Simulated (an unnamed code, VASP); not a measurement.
**Two plane-wave programs on Ag**

Contents of INCAR:

```
SYSTEM = Ag
ALGO = Normal
DIPOL = 0.5 0.5 0.663
EDIFF = 1E-6
ENCUT = 400
GGA = PE
GGA_COMPAT = .False.
IDIPOL = 3
ISIF = 2
ISMEAR = 0
ISPIN = 2
LASPH = .True.
LCHARG = .False.
LDIPOL = .True.
LMAXMIX = 4
LORBIT = 11
LREAL = .False.
LWAVE = .False.
MAGMOM = 1
NBANDS = 16
NELM = 200
NELMDL = -8
PREC = Accurate
SIGMA = 0.1
```

The input KPOINTS:

```
k-points
0
Gamma
  4 5 1
  0 0 0
```

POSCAR

```
Ag
1.0
    6.1519964200      0.0000000000      0.0000000000
    0.0000000000      5.0480000000      0.0000000000
    0.0000000000      0.0000000000     24.8757494014
Ag
1
Direct
    0.7506490941      0.8596917258      0.6627437443
```

Input for the unnamed code:

```yaml
crystal:
  lattice:
    - [6.15199642, 0.0, 0.0]
    - [0.0, 5.048, 0.0]
    - [0.0, 0.0, 24.8757494014]
  atoms:
    - { symbol: Ag, position: [0.7506490941, 0.8596917258, 0.6627437443], spin: 1.0 }
basis:
  ecutwfc: 420.0
  fft_grid_basis: typed
kpoints:
  mp_grid: { grid: [4, 5, 1] }
hamiltonian:
  xc: pbe
  pseudopotentials: { kind: paw }
scf:
  occupations: { method: gaussian, width: 0.1 }
output:
  forces: true
  eigenvalues: true
  populations: true
  write_density: true
  volumetric_format: npy
efield:
  axis: 3
  dipole_correction: true
  ramp_width: 0.04
magnetization:
  spin_polarized: true
```

Alike in both runs: task single point; functional PBE; k mesh 4 × 5 × 1; occupations gaussian, width 0.1 eV; collinear spin.

|  | VASP | unnamed code |
| --- | --- | --- |
| version | VASP 6.6.1 | unnamed code |
| potentials or method | VASP PAW PBE potentials, release 64 (Ag) | scalar-relativistic, plane waves, PAW |
| plane-wave cutoff (eV) | 400 | 420 |
| valence electrons in the cell | 11 | 19 |

|  | VASP | unnamed code | unnamed code less VASP |
| --- | --- | --- | --- |
| gap on the k mesh at the Fermi level (eV) | none | none | - |
| net moment per atom (μB) | 0.78 | 0.00 | -0.783 |
| size of the moment on the site where the two differ most (μB) | 0.27 | 0.00 | -0.269 |

The net moments are unlike, so the other rows may belong to different states. Site moments also hang on the region over which each program counts them. A gap of «none» marks a metal or a gap that the smearing closes. VASP's potentials hold 11 valence electrons a cell and the unnamed code's 19, so a difference there can come from the potentials and not from the codes. The unnamed code's warnings: seeded moment not kept, stability check not made.

How long it took:

- unnamed code: 17 s of wall time on 4 threads of an Arm Neoverse V1, started by `dft run input.yaml --threads 4 --pin off --max-ram 8847MiB --backend cpu --events-out ev --progress --plain --runs-dir out`.

Each time is that of a single run on a host shared with other jobs, which can slow it. A time includes anything else that the run computed. The unnamed code was a development build. These times show the scale of the cost.
